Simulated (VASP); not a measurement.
Input of a VASP 6.6.1 run:

The input INCAR:

```
SYSTEM = ZnO
PREC = Accurate
ENCUT = 600
EDIFF = 1E-6
ISMEAR = -1
SIGMA = 0.1
LREAL = .FALSE.
LASPH = .TRUE.
NELM = 120
ALGO = Normal
ISIF = 2
LWAVE = .FALSE.
LCHARG = .FALSE.
GGA = PE
IVDW = 12
NBANDS = 26
GGA_COMPAT = .FALSE.
```

The input KPOINTS:

```
Automatic mesh
0
G
  7 7 4
  0 0 0
```

File POSCAR:

```
ZnO
1.0
    3.2541983590      0.0000000000      0.0000000000
   -1.6270991795      2.8182184478      0.0000000000
    0.0000000000      0.0000000000      5.2556633046
Zn O
2 2
Direct
    0.3333333333      0.6666666667      0.5001259370
    0.6666666667      0.3333333333      0.0001259370
    0.6666666667      0.3333333333      0.3788840630
    0.3333333333      0.6666666667      0.8788840630
```

Potentials or basis: VASP PAW PBE potentials, release 64 (Zn, O).

Command:

```sh
$ cat potpaw_PBE.64/Zn/POTCAR potpaw_PBE.64/O/POTCAR > POTCAR
$ mpirun -np 1 vasp_std > vasp.out
```

(1) Estimate the dispersion energy per atom.

(2) Predict the band gap on the k mesh.

(3) Estimate the pressure.

Answers

(1) -0.221 eV.

(2) 0.76 eV.

(3) 0.9 GPa.

Caveat: semilocal functionals underestimate gaps, and a narrow one can read as zero.

**What was measured.**

From “Electronic structure of alkaline earth and post-transition metal oxides”, 2009, arxiv:0908.1581, for a bulk crystal of ZnO: band gap 3.37 eV.

Against the measured gap of ZnO, 3.37 eV (quoted in “Electronic structure of alkaline earth and post-transition metal oxides”, 2009, arxiv:0908.1581), the calculated 0.76 eV is off by -2.61 eV. So large a miss can be the level of theory's own, or it may mean another phase, state or a wrong row. The value is that of PBE+D3(BJ), without temperature or zero-point motion. Semilocal functionals fall short of measured gaps as a rule.

Run time: the PBE+D3(BJ) single point behind this (4 atoms in its input) took 48 s (wall time) on one MPI rank of Intel Xeon (Emerald Rapids). The host was shared, so the time is rough.
